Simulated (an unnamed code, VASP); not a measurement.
**WC in VASP and in the unnamed code**

File INCAR:

```
SYSTEM = WC
ALGO     = Normal         ! electronic algorithm
EDIFF    = 1E-6           ! SCF threshold, eV
ENCUT    = 520            ! plane-wave cutoff, eV
GGA      = PS             ! functional
ISIF     = 2              ! what is computed and relaxed
ISMEAR   = 0              ! smearing method
LASPH    = .True.         ! aspherical terms in the spheres
LCHARG   = .False.        ! write CHGCAR
LREAL    = .False.        ! projectors in reciprocal space
LWAVE    = .False.        ! write WAVECAR
NBANDS   = 16             ! bands
NELM     = 80             ! most SCF steps
PREC     = Accurate       ! precision mode
SIGMA    = 0.15           ! smearing width, eV
```

Contents of KPOINTS:

```
k-points
0
Gamma
  24 24 24
  0 0 0
```

Contents of POSCAR:

```
WC
1.0
    0.0000000000      2.0640511055      2.2813196429
    2.0640511055      0.0000000000      2.2813196429
    2.0640511055      2.0640511055      0.0000000000
W C
1 1
Direct
    0.0000000000      0.0000000000      0.0000000000
    0.5000000000      0.5000000000      0.5000000000
```

Input for the unnamed code:

```yaml
crystal:
  lattice:
    - [0.0, 2.0640511055, 2.2813196429]
    - [2.0640511055, 0.0, 2.2813196429]
    - [2.0640511055, 2.0640511055, 0.0]
  atoms:
    - { symbol: W, position: [0.0, 0.0, 0.0] }
    - { symbol: C, position: [0.5, 0.5, 0.5] }
basis:
  ecutwfc: 420
kpoints:
  mp_grid: { grid: [24, 24, 24] }
hamiltonian:
  xc: pbesol
scf:
  occupations: { method: gaussian, width: 0.15 }
output:
  forces: true
  stress: true
  eigenvalues: true
```

Change from the starting cell: strain -0.050 along x and y, +0.050 along z, atoms carried along.

Alike in both runs: task single point; functional PBEsol; k mesh 24 × 24 × 24; occupations gaussian, width 0.15 eV; no spin polarisation.

|  | VASP | unnamed code |
| --- | --- | --- |
| version | VASP 6.6.1 | unnamed code |
| potentials or method | VASP PAW PBE potentials, release 64 (W_sv, C) | scalar-relativistic, plane waves, PAW |
| plane-wave cutoff (eV) | 520 | 420 |
| valence electrons in the cell | 18 | 18 |

The unnamed code gave:

```
gap on the k mesh at the Fermi level (eV)                     : none
pressure (GPa)                                                : 32.7
traceless stress, the component that is largest in VASP (GPa) : -45.10
```

Problem. Estimate VASP's values.

Solution. gap on the k mesh at the Fermi level (eV): none; pressure (GPa): 34.2; traceless stress, the component that is largest in VASP (GPa): -45.45.

VASP's potentials were made for PBE, not for PBEsol. A gap of «none» marks a metal or a gap that the smearing closes. Both programs put the cell under a high pressure, so it lies far from rest at this level. With one functional, cell and mesh, what is left measures potentials, basis and numerics.

Spin-orbit coupling is off throughout.

Cost of the runs:

- unnamed code: 8.6 s of wall time on 2 threads of an Arm Neoverse V2, started by `dft run input.yaml --threads 2 --pin off --max-ram 5120MiB --backend cpu --events-out ev --progress --plain --runs-dir out`.

Each run was timed once on a shared host, so it is rough. A run may also have computed things that aren't shown. The unnamed code was a development build. These times show the scale of the cost.
